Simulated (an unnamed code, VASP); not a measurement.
Two plane-wave programs on TiB

The input POSCAR:

```
TiB
1.0
    0.0000000000      2.1010000000      2.1535250000
    2.1010000000      0.0000000000      2.1535250000
    2.1010000000      2.1010000000      0.0000000000
Ti B
1 1
Direct
    0.7500000000      0.7500000000      0.7500000000
    0.0000000000      0.0000000000      0.0000000000
```

The input INCAR.step1:

```
PREC = Accurate
ENCUT = 520
ISMEAR = 0
SIGMA = 0.15
LREAL = F
LASPH = T
NELM = 80
NBANDS = 14
GGA = PE
ALGO = Normal
EDIFF = 1E-4
LWAVE = T
LCHARG = F
```

The input INCAR.step2:

```
PREC = Accurate
ENCUT = 520
EDIFF = 1E-7
ISMEAR = 0
SIGMA = 0.15
LREAL = F
LASPH = T
NELM = 80
ALGO = Normal
ISIF = 2
LWAVE = F
LCHARG = T
METAGGA = R2SCAN
LMIXTAU = T
LELF = T
LVHAR = T
NBANDS = 14
ISTART = 1
```

Contents of KPOINTS:

```
Automatic mesh
0
Gamma
  20 20 20
```

Input for the unnamed code:

```yaml
crystal:
  lattice:
    - [0.0, 2.101, 2.153525]
    - [2.101, 0.0, 2.153525]
    - [2.101, 2.101, 0.0]
  atoms:
    - { symbol: Ti, position: [0.75, 0.75, 0.75] }
    - { symbol: B, position: [0.0, 0.0, 0.0] }
basis:
  ecutwfc: 500
kpoints:
  mp_grid: { grid: [20, 20, 20] }
hamiltonian:
  xc: r2scan
scf:
  occupations: { method: gaussian, width: 0.15 }
output:
  forces: true
  stress: true
  eigenvalues: true
  write_density: true
  write_potential: true
  elf: true
  volumetric_format: npy
```

Change from the starting cell: strain +0.000 along x and y, +0.025 along z, atoms carried along.

Alike in both runs: task single point; functional r2SCAN; k mesh 20 × 20 × 20; occupations gaussian, width 0.15 eV; no spin polarisation.

```csv
,VASP,unnamed code
version,VASP 6.6.1,unnamed code
potentials or method,"VASP PAW PBE potentials, release 64 (Ti_sv, B)","scalar-relativistic, plane waves, PAW"
plane-wave cutoff (eV),520,500
valence electrons in the cell,15,15
```

VASP gave:

| Item | Value |
| --- | --- |
| gap on the k mesh at the Fermi level (eV) | none |
| pressure (GPa) | 111.3 |
| traceless stress, the component that is largest in VASP (GPa) | 3.55 |

Question: Which values does the unnamed code return?

Answer: gap on the k mesh at the Fermi level (eV): none; pressure (GPa): 110.4; traceless stress, the component that is largest in VASP (GPa): 3.54.

VASP's potentials were made for PBE, not for r2SCAN. A gap of «none» marks a metal or a gap that the smearing closes. Both programs put the cell under a high pressure, so it lies far from rest at this level.

Noted on VASP's run: the cell as given lies far from equilibrium.

Time and hardware:

|  | unnamed code | VASP |
| --- | --- | --- |
| wall time | 19 s | not given |
| run on | 1 thread | 1 core |
| processor | Intel Xeon 6975P-C (Granite Rapids) | AMD EPYC 7R13 |
| launch command | `dft run input.yaml --threads 1 --pin off --max-ram 2560MiB --backend cpu --events-out ev --progress --plain --runs-dir out` | `mpirun -np 1 vasp_std > vasp.out` |

Each run was timed once on a shared host, so it is rough. A run may also have computed things that aren't shown. The unnamed code was a development build.
